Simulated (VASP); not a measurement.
Write the native input for VASP 6.6.1 that does the following.

| Property | Result |
| --- | --- |
| Task | relaxation of cell and atoms |
| Functional | PBE |
| Potentials or basis | VASP PAW PBE potentials, release 64 (Zr_sv, O_h) |
| Cutoff | 1340 eV |
| k mesh | 4 × 4 × 4 |
| Occupations | gaussian, width 0.1 eV |
| Spin | no spin polarisation |
| Dipole correction | no |
| Further INCAR settings | ALGO = Normal; EDIFF = 1e-07; IBRION = 2; EDIFFG = -0.04; NSW = 90; ISIF = 3 |

The structure of Zr4O lies in POSCAR:

```
Zr4O
1.0
    4.1528122100      0.0000000000      0.0000000000
    0.0000000000      4.1528122100      0.0000000000
    0.0000000000      0.0000000000      4.1528122100
Zr O
4 1
Direct
    0.5000000000      0.5000000000      0.5000000000
    0.0000000000      0.5000000000      0.5000000000
    0.5000000000      0.0000000000      0.5000000000
    0.5000000000      0.5000000000      0.0000000000
    0.0000000000      0.0000000000      0.0000000000
```

The cell was generated, and may not be a known phase.

The input as run:

INCAR

```
SYSTEM = Zr4O
PREC     = Accurate       ! precision mode
ENCUT    = 1340           ! plane-wave cutoff, eV
EDIFF    = 1E-7           ! SCF threshold, eV
ISMEAR   = 0              ! smearing method
SIGMA    = 0.1            ! smearing width, eV
LREAL    = .FALSE.        ! projectors in reciprocal space
LASPH    = .TRUE.         ! aspherical terms in the spheres
NELM     = 120            ! most SCF steps
ALGO     = Normal         ! electronic algorithm
ISIF     = 3              ! what is computed and relaxed
LWAVE    = .FALSE.        ! write WAVECAR
LCHARG   = .FALSE.        ! write CHGCAR
GGA      = PE             ! functional
IBRION   = 2              ! ionic algorithm
NSW      = 90             ! ionic steps
EDIFFG   = -0.04          ! ionic threshold
GGA_COMPAT= .FALSE.      
NELMIN   = 4
```

KPOINTS

```
regular mesh
0
G
  4 4 4
  0 0 0
```

Potentials or basis: VASP PAW PBE potentials, release 64 (Zr_sv, O_h).

Launch:

```sh
$ cat potpaw_PBE.64/Zr_sv/POTCAR potpaw_PBE.64/O_h/POTCAR > POTCAR
$ mpirun -np 1 vasp_std > vasp.out
```

It gave:

```yaml
Relaxed_volume: 26.91 Å³/atom
Relaxed_cell: a = 5.124 Å, b = 5.124 Å, c = 5.124 Å, α = 90.00°, β = 90.00°, γ = 90.00°
Space_group_after_relaxing_to_0.1_Å: Pm-3m (No. 221)
Energy_gained_by_relaxing: 2561.7 meV/atom
Ionic_steps: 4
Pressure_after_relaxing: -0.2 GPa
Band_gap_on_the_k_mesh: zero (bands 27 and 28 overlap by 0.86 eV)
```

Caveat: the k points lie up to 0.31 Å⁻¹ apart in the final cell, too coarse for converged energies and pressures of a metal; the volume moved by over 15 % at a fixed basis, so the end points are rough.

Wall time 12 min on 1 thread of AMD EPYC 7R13 Processor (Zen 3), with other jobs on the host, peak memory 0.39 GiB.
